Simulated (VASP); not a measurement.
Cd15S16 (a cell with a defect): single point with PBE

System: Cd15S16 (a cell with a defect).

```
Cd S
1.0
     8.32778    0.00000    0.00000
    -4.16389    7.21207    0.00000
     0.00000    0.00000   13.53501
Cd S
15 16
Direct
  0.33132 0.16578 0.26470
  0.16556 0.33145 0.00210
  0.35181 0.17603 0.74486
  0.15943 0.31905 0.49708
  0.33306 0.66675 0.25559
  0.16545 0.83438 0.00206
  0.33309 0.66672 0.74702
  0.15917 0.84054 0.49710
  0.83405 0.16587 0.26466
  0.66651 0.33344 0.00693
  0.82388 0.17608 0.74488
  0.83395 0.66863 0.26466
  0.66834 0.83442 0.00205
  0.82374 0.64807 0.74487
  0.68082 0.84073 0.49708
  0.34572 0.17292 0.44544
  0.16582 0.33201 0.18700
  0.33511 0.16771 0.93404
  0.16594 0.33219 0.68720
  0.33310 0.66675 0.43862
  0.16567 0.83409 0.18697
  0.33307 0.66671 0.93554
  0.16581 0.83397 0.68722
  0.82705 0.17313 0.44540
  0.66647 0.33346 0.19102
  0.83224 0.16777 0.93405
  0.66651 0.33340 0.66494
  0.82679 0.65433 0.44539
  0.66776 0.83417 0.18696
  0.83210 0.66483 0.93405
  0.66764 0.83403 0.68720
```

```json
{
  "Program": "VASP 6.6.1",
  "Task": "single point",
  "Functional": "PBE",
  "Potentials or basis": "VASP PAW PBE potentials, release 64 (Cd, S)",
  "Cutoff": "400 eV",
  "k mesh": "1 × 1 × 1",
  "Occupations": "fermi-dirac, width 0.01 eV",
  "Spin": "no spin polarisation",
  "Dipole correction": "no",
  "Charge": "-2",
  "Further INCAR settings": "LREAL = Auto; ALGO = Normal; EDIFF = 1e-06; NBANDS = 159; NELECT = 278.0"
}
```

The largest force is 0.065 eV/Å.

Forces in eV/Å, atoms in the order of the input:
```
Cd  -0.004 -0.002 -0.015
Cd   0.000  0.000 -0.003
Cd   0.001  0.000  0.002
Cd   0.000  0.001 -0.005
Cd  -0.002  0.001 -0.011
Cd  -0.001  0.000 -0.002
Cd   0.002  0.000  0.002
Cd   0.002 -0.001 -0.005
Cd   0.003 -0.001 -0.015
Cd  -0.001  0.001 -0.005
Cd  -0.001  0.001  0.001
Cd   0.000  0.004 -0.015
Cd   0.001  0.000 -0.002
Cd   0.000 -0.001  0.002
Cd   0.000 -0.001 -0.005
S    0.048  0.029  0.033
S    0.000 -0.003  0.003
S    0.000 -0.001 -0.004
S   -0.001 -0.008  0.002
S    0.000  0.000  0.025
S   -0.002  0.002  0.003
S    0.000  0.000 -0.001
S   -0.007  0.004  0.002
S   -0.049  0.028  0.033
S    0.000  0.000  0.003
S    0.001 -0.001 -0.004
S    0.000  0.000 -0.054
S    0.000 -0.056  0.033
S    0.003  0.001  0.003
S    0.000  0.001 -0.004
S    0.006  0.004  0.002
```

Levels at points of the mesh, in eV from the Fermi level:
```
           k point  band 135  band 136  band 137  band 138  band 139  band 140  band 141  band 142  band 143  band 144
(0.00, 0.00, 0.00)     -0.84     -0.84     -0.66     -0.29     -0.29      0.50      1.90      2.10      2.43      2.46
```

Wall time 3.9 min on 1 thread of Intel Xeon 8481C, on a shared host, peak memory 0.54 GiB.

Caveat: the k points lie up to 0.87 Å⁻¹ apart, too coarse for converged energies, forces and pressures; the cell carries a net charge on a neutralising background, which shifts energy and pressure; the cell is charged against a uniform background, so pressure and absolute levels hang on convention.
